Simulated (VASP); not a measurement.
# Ti2CO2 in VASP: single point with PBE+D3(BJ)

Aim: the single point of Ti2CO2 with PBE+D3(BJ).

All numbers are computed with VASP 6.6.1; they aren't measurements. Logs are shortened: lines on timing, memory, paths and dates and some standing lists are left out, and cuts for length are marked.

**1. The cell of the first run**

The cell holds a slab with vacuum, 5 atoms: a = 3.010 Å, b = 3.010 Å, c = 29.600 Å, α = 90.00°, β = 90.00°, γ = 120.00°.

**2. Single point, PBE+D3(BJ)**

The input, INCAR:

```
SYSTEM = Ti2CO2
PREC = Accurate
ENCUT = 520
EDIFF = 1E-6
ISMEAR = 0
SIGMA = 0.04
LREAL = .FALSE.
LASPH = .TRUE.
NELM = 120
ALGO = Normal
ISIF = 2
LWAVE = .FALSE.
LCHARG = .TRUE.
LDIPOL = .TRUE.
IDIPOL = 3
DIPOL = 0.5 0.5 0.337
GGA = PE
IVDW = 12
LELF = .TRUE.
LVHAR = .TRUE.
LVACPOTAV = .TRUE.
NBANDS = 28
GGA_COMPAT = .FALSE.
NELMDL = -8
```

The input, KPOINTS:

```
Automatic mesh
0
G
  12 12 1
  0 0 0
```

The input, POSCAR:

```
Ti2CO2
1.0
    3.0102345949      0.0000000000      0.0000000000
   -1.5051172974      2.6069396305      0.0000000000
    0.0000000000      0.0000000000     29.6000000000
O Ti C
2 2 1
Direct
    0.6666666667      0.3333333333      0.2624466086
    0.3333333333      0.6666666667      0.4121788797
    0.3333333333      0.6666666667      0.2933451608
    0.6666666667      0.3333333333      0.3811282170
    0.0000000000      0.0000000000      0.3373183865
```

Potentials or basis: VASP PAW PBE potentials, release 64 (O, Ti_sv, C).

The run is started by

```
$ cat potpaw_PBE.64/O/POTCAR potpaw_PBE.64/Ti_sv/POTCAR potpaw_PBE.64/C/POTCAR > POTCAR
$ mpirun -np 1 vasp_std > vasp.out
```

OUTCAR:

```text
SYSTEM = Ti2CO2
   PREC = Accurate
   ENCUT = 520
   EDIFF = 1E-6
   ISMEAR = 0
   LREAL = .FALSE.
   LASPH = .TRUE.
   NELM = 120
   ISIF = 2
   GGA = PE
   IVDW = 12
   NELMDL = -8
 IVDW          = 12

 ion  position               nearest neighbor table
   1  0.667  0.333  0.262-   3 1.96   3 1.96   3 1.96
   2  0.333  0.667  0.412-   4 1.97   4 1.97   4 1.97
   3  0.333  0.667  0.293-   1 1.96   1 1.96   1 1.96   5 2.17   5 2.17   5 2.17
   4  0.667  0.333  0.381-   2 1.97   2 1.97   2 1.97   5 2.17   5 2.17   5 2.17
   5  0.000  0.000  0.337-   4 2.17   4 2.17   4 2.17   3 2.17   3 2.17   3 2.17

  LATTYP: Found a hexagonal cell.
 ALAT       =     3.0102345949
 C/A-ratio  =     9.8331206645

  Lattice vectors:

 A1 = (   3.0102345949,   0.0000000000,   0.0000000000)
 A2 = (  -1.5051172974,   2.6069396305,   0.0000000000)
 A3 = (   0.0000000000,   0.0000000000,  29.6000000000)

Analysis of symmetry for initial positions (statically):
=====================================================================
 Subroutine PRICEL returns:
 Original cell was already a primitive cell.

 Routine SETGRP: Setting up the symmetry group for a
 hexagonal supercell.

 Subroutine GETGRP returns: Found  6 space group operations
 (whereof  6 operations were pure point group operations)
 out of a pool of 24 trial point group operations.

The static configuration has the point symmetry C_3v.

Analysis of symmetry for dynamics (positions and initial velocities):
=====================================================================
 Subroutine PRICEL returns:
 Original cell was already a primitive cell.

 Routine SETGRP: Setting up the symmetry group for a
 hexagonal supercell.

 Subroutine GETGRP returns: Found  6 space group operations
 (whereof  6 operations were pure point group operations)
 out of a pool of 24 trial point group operations.

The dynamic configuration has the point symmetry C_3v.

 Subroutine INISYM returns: Found  6 space group operations
 (whereof  6 operations are pure point group operations),
 and found     1 'primitive' translations

----------------------------------------------------------------------------------------

                                     Primitive cell

  volume of cell :     232.2860

  direct lattice vectors                    reciprocal lattice vectors
     3.010234595  0.000000000  0.000000000     0.332200022  0.191795772  0.000000000
    -1.505117297  2.606939630  0.000000000     0.000000000  0.383591545  0.000000000
     0.000000000  0.000000000 29.600000000     0.000000000  0.000000000  0.033783784

[... 84 lines left out ...]
   LREAL  =      F    real-space projection
[... 7 lines left out ...]
   TEBEG  =    0.0;   TEEND  =   0.0 temperature during run
   PSTRESS=    0.0 pullay stress
   NELECT =      40.0000    total number of electrons
   NUPDOWN=      -1.0000    fix difference up-down
   EMIN   =  10.00;   EMAX   =-10.00  energy-range for DOS
   EFERMI =   0.00;   METHOD = LEGACY
   ISMEAR =     0;   SIGMA  =   0.04  broadening in eV -4-tet -1-fermi 0-gaus
   EFERMI_NEDOS =   21; number of points for ismear=-14 and -15
   IALGO  =     38    algorithm
   IMIX   =      4    mixing-type and parameters
     AMIX     =   0.40;   BMIX     =  1.00
     AMIX_MAG =   1.60;   BMIX_MAG =  1.00
  volume/ion in A,a.u.               =      46.46       313.51
  Fermi-wavevector in a.u.,A,eV,Ry     =   0.910795  1.721152 11.286671  0.829547
  Thomas-Fermi vector in A             =   2.034999
   LORBIT       =      0    0 simple, 1 ext, 2 COOP (PROOUT), +10 PAW based schemes
   GGA     = PE    functional components
   LHFCALC =     F    Hartree Fock is set to
   AEXX    =    0.0000 exact exchange contribution
   IVDW    =    12    specifies the selected vdW correction
   LEPSILON=     F    determine dielectric tensor
   LRPA    =     F    only Hartree local field effects (RPA)
 non-spin polarized calculation
 Gauss-broadening in eV      SIGMA  =   0.04
  energy-cutoff  :      520.00
  volume of cell :      232.29
 maximum number of plane-waves:      6339
 NGX is ok and might be reduce to    24
   NGX = 11   NGY = 11   NGZ =111

 dipolmoment           0.000000      0.000000     -0.000604 electrons x Angstroem

 number of electron      40.0000016 magnetization

 dipolmoment           0.000000      0.000000      0.002040 electrons x Angstroem

 Free energy of the ion-electron system (eV)
  ---------------------------------------------------
  ext. energy  EPLUGINS =         0.00000000
  ---------------------------------------------------
  free energy    TOTEN  =       -45.02981182 eV

  energy without entropy =      -45.02981182  energy(sigma->0) =      -45.02981182

 E-fermi :  -2.7259     XC(G=0):  -3.0102

 val. band max:       -2.8779248974   @ k =   0.0000   0.0000   0.0000
 cond. band min:      -2.5721420237   @ k =   0.5000   0.0000   0.0000
 fundamental gap:      0.3057828736
 Fermi energy:        -2.7259222060

 k-point     1 :       0.0000    0.0000    0.0000
  band No.  band energies     occupation
      1     -60.5578      2.00000
      2     -60.5264      2.00000
      3     -36.9170      2.00000
      4     -36.7122      2.00000
      5     -36.5908      2.00000
      6     -36.5908      2.00000
[... 578 lines left out ...]
     27       1.3418      0.00000
     28       1.3626      0.00000

------------------------ aborting loop because EDIFF is reached ----------------------------------------

 Edisp (eV)   -1.17279

 E8    (eV) :    -0.5102

  FORCE on cell =-STRESS in cart. coord.  units (eV):
  Direction    XX          YY          ZZ          XY          YZ          ZX
  --------------------------------------------------------------------------------------
  -------------------------------------------------------------------------------------
  Total       0.18142     0.18142     0.12836     0.00000     0.00000     0.00000
  in kB       1.25131     1.25131     0.88533     0.00000     0.00000     0.00000
  external pressure =        1.13 kB  Pullay stress =        0.00 kB

 VOLUME and BASIS-vectors are now :
 -----------------------------------------------------------------------------
  energy-cutoff  :      520.00
  volume of cell :      232.29
      direct lattice vectors                 reciprocal lattice vectors
     3.010234595  0.000000000  0.000000000     0.332200022  0.191795772  0.000000000
    -1.505117297  2.606939630  0.000000000     0.000000000  0.383591545  0.000000000
     0.000000000  0.000000000 29.600000000     0.000000000  0.000000000  0.033783784

 POSITION                                       TOTAL-FORCE (eV/Angst)
 -----------------------------------------------------------------------------------
      1.50512      0.86898      7.76842        -0.000000      0.000000     -0.043702
     -0.00000      1.73796     12.20049         0.000000      0.000000     -0.015276
     -0.00000      1.73796      8.68302         0.000000     -0.000000      0.005113
      1.50512      0.86898     11.28140        -0.000000     -0.000000      0.100226
      0.00000      0.00000      9.98462         0.000000      0.000000     -0.046362
 -----------------------------------------------------------------------------------
    total drift:                                0.000000      0.000000     -0.000198

  FREE ENERGIE OF THE ION-ELECTRON SYSTEM (eV)
  ---------------------------------------------------
  free  energy   TOTEN  =       -46.2025998695 eV

  energy  without entropy=      -46.2025998691  energy(sigma->0) =      -46.20259987

 vacuum level on the upper side and lower side of the slab         3.041         2.994
```

Wall time 6.8 min (1 thread of Intel Xeon (Emerald Rapids), shared host); peak memory 0.43 GiB.

What came out:

```
Free energy                : -46.2026 eV
Largest force              : 0.100 eV/Å
Band gap on the k mesh     : 0.31 eV (least direct gap 0.66 eV)
Dispersion energy per atom : -0.235 eV
```

Forces in eV/Å, atoms in the order of the input:
```
O    0.000  0.000 -0.044
O    0.000  0.000 -0.015
Ti   0.000  0.000  0.005
Ti   0.000  0.000  0.100
C    0.000  0.000 -0.046
```

Levels at points of the mesh, in eV from the valence-band top:
```csv
k point,band 16,band 17,band 18,band 19,band 20,band 21,band 22,band 23,band 24,band 25
"(0.00, 0.00, 0.00)",-4.63,-4.47,-1.13,0.00,0.00,0.66,0.66,1.50,1.50,1.54
"(0.50, 0.00, 0.00)",-4.26,-4.04,-3.55,-1.86,-1.51,0.31,1.60,2.23,2.28,2.36
```
